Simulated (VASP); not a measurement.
# Ge (Fd-3m) in VASP: single point with PBE

Aim: the single point of Ge with PBE.

All numbers are computed with VASP 6.6.1; they aren't measurements. Logs are shortened: lines on timing, memory, paths and dates and some standing lists are left out, and cuts for length are marked.

### Step 1. The cell of the first run

It takes space group Fd-3m (No. 227, cubic). The conventional cell has a = 5.762 Å, b = 5.762 Å, c = 5.762 Å, α = 90.00°, β = 90.00°, γ = 90.00°. Within 3.3 Å of Ge (site symmetry -43m) lie 4 Ge at 2.49 Å.

### Step 2. Single point, PBE

INCAR reads:

```
PREC     = Accurate       # precision mode
ENCUT    = 500            # plane-wave cutoff, eV
EDIFF    = 1E-6           # SCF threshold, eV
ISMEAR   = 0              # smearing method
SIGMA    = 0.1            # smearing width, eV
LREAL    = F              # projectors in reciprocal space
LASPH    = T              # aspherical terms in the spheres
NELM     = 120            # most SCF steps
ALGO     = Normal         # electronic algorithm
ISIF     = 2              # what is computed and relaxed
LWAVE    = F              # write WAVECAR
LCHARG   = T              # write CHGCAR
GGA      = PE             # functional
LELF     = T              # ELF
LVHAR    = T            
NBANDS   = 51             # bands
GGA_COMPAT= F
```

KPOINTS reads:

```
Automatic mesh
0
Gamma
  12 12 4
```

POSCAR reads:

```
Ge
1.0
    4.0740339098      0.0000000293      0.0000000000
   -2.0370169802      3.5282168471      0.0000000000
    0.0000000000      0.0000000000      9.9793043581
Ge
6
Direct
    0.0000000000      0.0000000000      0.0000019167
    0.6666666667      0.3333333333      0.0833314167
    0.6666666667      0.3333333333      0.3333352500
    0.3333333333      0.6666666667      0.4166647500
    0.3333333333      0.6666666667      0.6666685833
    1.0000000000      0.0000000000      0.7499980833
```

Potentials or basis: VASP PAW PBE potentials, release 64 (Ge_d).

Launch:

```sh
> cat potpaw_PBE.64/Ge_d/POTCAR > POTCAR
> mpirun -np 1 vasp_std > vasp.out
```

OUTCAR:

```text
PREC = Accurate
   ENCUT = 500
   EDIFF = 1E-6
   ISMEAR = 0
   LREAL = F
   LASPH = T
   NELM = 120
   ISIF = 2
   GGA = PE

 ion  position               nearest neighbor table
   1  0.000  0.000  0.000-   2 2.49   2 2.49   2 2.49   6 2.49
   2  0.667  0.333  0.083-   1 2.49   1 2.49   1 2.49   3 2.49
   3  0.667  0.333  0.333-   4 2.49   4 2.49   4 2.49   2 2.49
   4  0.333  0.667  0.417-   3 2.49   3 2.49   3 2.49   5 2.49
   5  0.333  0.667  0.667-   6 2.49   6 2.49   6 2.49   4 2.49
   6  0.000  0.000  0.750-   5 2.49   5 2.49   5 2.49   1 2.49

  LATTYP: Found a hexagonal cell.
 ALAT       =     4.0740339098
 C/A-ratio  =     2.4494897635

  Lattice vectors:

 A1 = (   4.0740339098,   0.0000000293,   0.0000000000)
 A2 = (  -2.0370169802,   3.5282168471,   0.0000000000)
 A3 = (   0.0000000000,   0.0000000000,   9.9793043581)

Analysis of symmetry for initial positions (statically):
=====================================================================
 Subroutine PRICEL returns following result:

  LATTYP: Found a face centered cubic cell.
 ALAT       =     5.7615540418

  Lattice vectors:

 A1 = (   2.0370169631,  -1.1760722725,  -3.3264347867)
 A2 = (   4.0740339092,   0.0000000297,  -0.0000000020)
 A3 = (   2.0370169802,  -3.5282168471,   0.0000000000)

   3 primitive cells build up your supercell.

 Routine SETGRP: Setting up the symmetry group for a
 hexagonal supercell.

 Subroutine GETGRP returns: Found 12 space group operations
 (whereof  6 operations were pure point group operations)
 out of a pool of 24 trial point group operations.

The static configuration has the point symmetry C_3v.
 The point group associated with its full space group is D_3d.

Analysis of symmetry for dynamics (positions and initial velocities):
=====================================================================
 Subroutine PRICEL returns following result:

  LATTYP: Found a face centered cubic cell.
 ALAT       =     5.7615540418

  Lattice vectors:

 A1 = (   2.0370169631,  -1.1760722725,  -3.3264347867)
 A2 = (   4.0740339092,   0.0000000297,  -0.0000000020)
 A3 = (   2.0370169802,  -3.5282168471,   0.0000000000)

   3 primitive cells build up your supercell.

 Routine SETGRP: Setting up the symmetry group for a
 hexagonal supercell.

 Subroutine GETGRP returns: Found 12 space group operations
 (whereof  6 operations were pure point group operations)
 out of a pool of 24 trial point group operations.

The dynamic configuration has the point symmetry C_3v.
 The point group associated with its full space group is D_3d.

 Subroutine INISYM returns: Found 12 space group operations
 (whereof  6 operations are pure point group operations),
 and found     3 'primitive' translations

----------------------------------------------------------------------------------------

                                     Primitive cell

  volume of cell :      47.8144

  direct lattice vectors                    reciprocal lattice vectors
     2.037016963 -1.176072272 -3.326434787    -0.000000000 -0.000000000 -0.300622157
     4.074033909  0.000000030 -0.000000002     0.245456964  0.141714647  0.100207386
     2.037016980 -3.528216847  0.000000000     0.000000002 -0.283429290  0.100207386

  length of vectors
     4.074033933  4.074033909  4.074033910     0.300622157  0.300622159  0.300622159

  position of ions in fractional coordinates (direct lattice)
     0.999994250  0.000001917  0.000001917
     0.750005750  0.749998083  0.749998083

  ion indices of the primitive-cell ions
   primitive index   ion index
                 1           1
                 2           6

----------------------------------------------------------------------------------------

 KPOINTS: Automatic mesh

Automatic generation of k-mesh.
 Grid dimensions read from file:
 generate k-points for:   12   12    4

 Generating k-lattice:

  Cartesian coordinates                     Fractional coordinates (reciprocal lattice)
     0.020454747  0.011809554  0.000000000     0.083333333  0.000000000  0.000000000
    -0.000000000  0.023619107  0.000000000     0.000000000  0.083333333  0.000000000
     0.000000000  0.000000000  0.025051846     0.000000000  0.000000000  0.250000000

  Length of vectors
     0.023619107  0.023619107  0.025051846

  Shift w.r.t. Gamma in fractional coordinates (k-lattice)
     0.000000000  0.000000000  0.000000000

 Subroutine IBZKPT returns following result:
 ===========================================

 Found     69 irreducible k-points:

 Following reciprocal coordinates:
            Coordinates               Weight
  0.000000  0.000000  0.000000      1.000000
  0.083333  0.000000  0.000000      6.000000
  0.166667 -0.000000  0.000000      6.000000
  0.250000 -0.000000  0.000000      6.000000
  0.333333 -0.000000  0.000000      6.000000
  0.416667 -0.000000  0.000000      6.000000
[... 16 lines left out ...]
  0.166667 -0.000000  0.250000      6.000000
  0.000000  0.166667  0.250000      6.000000
 [... further k-points ...]
   k-points           NKPTS =     69   k-points in BZ     NKDIM =     69   number of bands    NBANDS=     51
   number of dos      NEDOS =    301   number of ions     NIONS =      6
   total plane-waves  NPLWV =  72000
   dimension x,y,z NGX =    30 NGY =   30 NGZ =   80
   dimension x,y,z NGXF=    60 NGYF=   60 NGZF=  160
   ions per type =               6
   NGX,Y,Z   is equivalent  to a cutoff of  12.24, 12.24, 13.33 a.u.
   NGXF,Y,Z  is equivalent  to a cutoff of  24.48, 24.48, 26.65 a.u.
 SYSTEM =  unknown system
   PREC   = accura    normal or accurate (medium, high low for compatibility)
   ISTART =      0    job   : 0-new  1-cont  2-samecut
   ICHARG =      2    charge: 1-file 2-atom 10-const
   ISPIN  =      1    spin polarized calculation?
   LNONCOLLINEAR =      F non collinear calculations
   LSORBIT =      F    spin-orbit coupling
   LASPH  =      T    aspherical Exc in radial PAW
   ENCUT  =  500.0 eV  36.75 Ry    6.06 a.u.   7.43  7.43 18.19*2*pi/ulx,y,z
   NELM   =    120;   NELMIN=  2; NELMDL= -5     # of ELM steps
   EDIFF  = 0.1E-05   stopping-criterion for ELM
   LREAL  =      F    real-space projection
   EDIFFG = 0.1E-04   stopping-criterion for IOM
   NSW    =      0    number of steps for IOM
   IBRION =     -1    ionic relax: 0-MD 1-quasi-New 2-CG
   NFREE  =      0    steps in history (QN), initial steepest desc. (CG)
   ISIF   =      2    stress and relaxation
   ISYM   =      2    0-nonsym 1-usesym 2-fastsym
   POTIM  = 0.5000    time-step for ionic-motion
   TEBEG  =    0.0;   TEEND  =   0.0 temperature during run
   PSTRESS=    0.0 pullay stress
   NELECT =      84.0000    total number of electrons
   NUPDOWN=      -1.0000    fix difference up-down
   EMIN   =  10.00;   EMAX   =-10.00  energy-range for DOS
   EFERMI =   0.00;   METHOD = LEGACY
   ISMEAR =     0;   SIGMA  =   0.10  broadening in eV -4-tet -1-fermi 0-gaus
   EFERMI_NEDOS =   21; number of points for ismear=-14 and -15
   IALGO  =     38    algorithm
   IMIX   =      4    mixing-type and parameters
     AMIX     =   0.40;   BMIX     =  1.00
     AMIX_MAG =   1.60;   BMIX_MAG =  1.00
  volume/ion in A,a.u.               =      23.91       161.33
  Fermi-wavevector in a.u.,A,eV,Ry     =   1.369645  2.588253 25.523525  1.875926
  Thomas-Fermi vector in A             =   2.495501
   LORBIT       =      0    0 simple, 1 ext, 2 COOP (PROOUT), +10 PAW based schemes
   GGA     = PE    functional components
   LHFCALC =     F    Hartree Fock is set to
   AEXX    =    0.0000 exact exchange contribution
   IVDW    =     0    specifies the selected vdW correction
   LEPSILON=     F    determine dielectric tensor
   LRPA    =     F    only Hartree local field effects (RPA)
 non-spin polarized calculation
 Gauss-broadening in eV      SIGMA  =   0.10
  energy-cutoff  :      500.00
  volume of cell :      143.44
 maximum number of plane-waves:      3679
 NGX is ok and might be reduce to    30

 number of electron      83.9999934 magnetization

 Free energy of the ion-electron system (eV)
  ---------------------------------------------------
  ext. energy  EPLUGINS =         0.00000000
  ---------------------------------------------------
  free energy    TOTEN  =       -27.10911566 eV

  energy without entropy =      -27.10799604  energy(sigma->0) =      -27.10855585

 E-fermi :   4.4634     XC(G=0):  -9.6691

 val. band max:        4.3561554415   @ k =   0.0833   0.0000   0.2500
 cond. band min:       4.4750548744   @ k =   0.0000   0.0000   0.0000
 fundamental gap:      0.1188994329
 Fermi energy:         4.4634406169

 k-point     1 :       0.0000    0.0000    0.0000
  band No.  band energies     occupation
      1     -20.2901      2.00000
      2     -20.2901      2.00000
      3     -20.2901      2.00000
      4     -20.2901      2.00000
      5     -20.2711      2.00000
      6     -20.2710      2.00000
[... 43 lines left out ...]
     50       8.1980      0.00000
     51       8.1980      0.00000

 k-point     2 :       0.0833    0.0000    0.0000
  band No.  band energies     occupation
      1     -20.2955      2.00000
      2     -20.2936      2.00000
      3     -20.2924      2.00000
      4     -20.2891      2.00000
      5     -20.2748      2.00000
      6     -20.2734      2.00000
[... 43 lines left out ...]
     50       8.1796      0.00000
     51       8.3222      0.00000

 k-point     3 :       0.1667   -0.0000    0.0000
  band No.  band energies     occupation
      1     -20.3012      2.00000
      2     -20.2999      2.00000
      3     -20.2974      2.00000
      4     -20.2912      2.00000
      5     -20.2819      2.00000
      6     -20.2783      2.00000
[... 43 lines left out ...]
     50       8.5511      0.00000
     51       8.5987      0.00000
[... 1027 lines left out ...]
 k-point    23 :       0.1667   -0.0000    0.2500
  band No.  band energies     occupation
      1     -20.3051      2.00000
      2     -20.2981      2.00000
      3     -20.2941      2.00000
      4     -20.2870      2.00000
      5     -20.2831      2.00000
      6     -20.2810      2.00000
[... 43 lines left out ...]
     50       8.6172      0.00000
     51       8.9339      0.00000

 k-point    24 :       0.0000    0.1667    0.2500
  band No.  band energies     occupation
      1     -20.3057      2.00000
      2     -20.2945      2.00000
      3     -20.2945      2.00000
      4     -20.2923      2.00000
      5     -20.2803      2.00000
      6     -20.2783      2.00000
[... 43 lines left out ...]
     50       8.5268      0.00000
     51       8.5536      0.00000

 [... further k-points ...]

------------------------ aborting loop because EDIFF is reached ----------------------------------------

  FORCE on cell =-STRESS in cart. coord.  units (eV):
  Direction    XX          YY          ZZ          XY          YZ          ZX
  --------------------------------------------------------------------------------------
  -------------------------------------------------------------------------------------
  Total       -0.0875094     -0.0875094     -0.0996027     -0.0000000      0.0000000      0.0000000
  in kB       -0.9774286     -0.9774286     -1.1125039     -0.0000000      0.0000000      0.0000000
  external PRESSURE =      -1.0224537 kB  Pullay stress =       0.0000000 kB

 VOLUME and BASIS-vectors are now :
 -----------------------------------------------------------------------------
  energy-cutoff  :      500.00
  volume of cell :      143.44
      direct lattice vectors                 reciprocal lattice vectors
     4.074033910  0.000000029  0.000000000     0.245456964  0.141714647  0.000000000
    -2.037016980  3.528216847  0.000000000    -0.000000002  0.283429290  0.000000000
     0.000000000  0.000000000  9.979304358     0.000000000  0.000000000  0.100207386

 POSITION                                       TOTAL-FORCE (eV/Angst)
 -----------------------------------------------------------------------------------
      0.00000      0.00000      0.00002        -0.000000      0.000000      0.000504
      2.03702      1.17607      0.83159         0.000000     -0.000000     -0.000504
      2.03702      1.17607      3.32645         0.000000      0.000000      0.000504
     -0.00000      2.35214      4.15802        -0.000000     -0.000000     -0.000504
     -0.00000      2.35214      6.65289         0.000000      0.000000      0.000504
      0.00000      0.00000      7.48446        -0.000000     -0.000000     -0.000504
 -----------------------------------------------------------------------------------
    total drift:                               -0.000000     -0.000000      0.000001

  FREE ENERGIE OF THE ION-ELECTRON SYSTEM (eV)
  ---------------------------------------------------
  free  energy   TOTEN  =       -27.1091156622 eV

  energy  without entropy=      -27.1079960382  energy(sigma->0) =      -27.10855585
```

Run time: 5 min. Hardware: 1 thread of AMD EPYC 9755, shared host; peak memory 0.42 GiB.

Results:

```yaml
Free_energy: -27.1091 eV
Pressure: -0.1 GPa
Band_gap_on_the_k_mesh: zero (filled and empty bands touch)
```

Caveat: semilocal functionals underestimate gaps, and a narrow one can read as zero.

The gap in the log of VASP goes by the Fermi energy; the results here count the filled bands.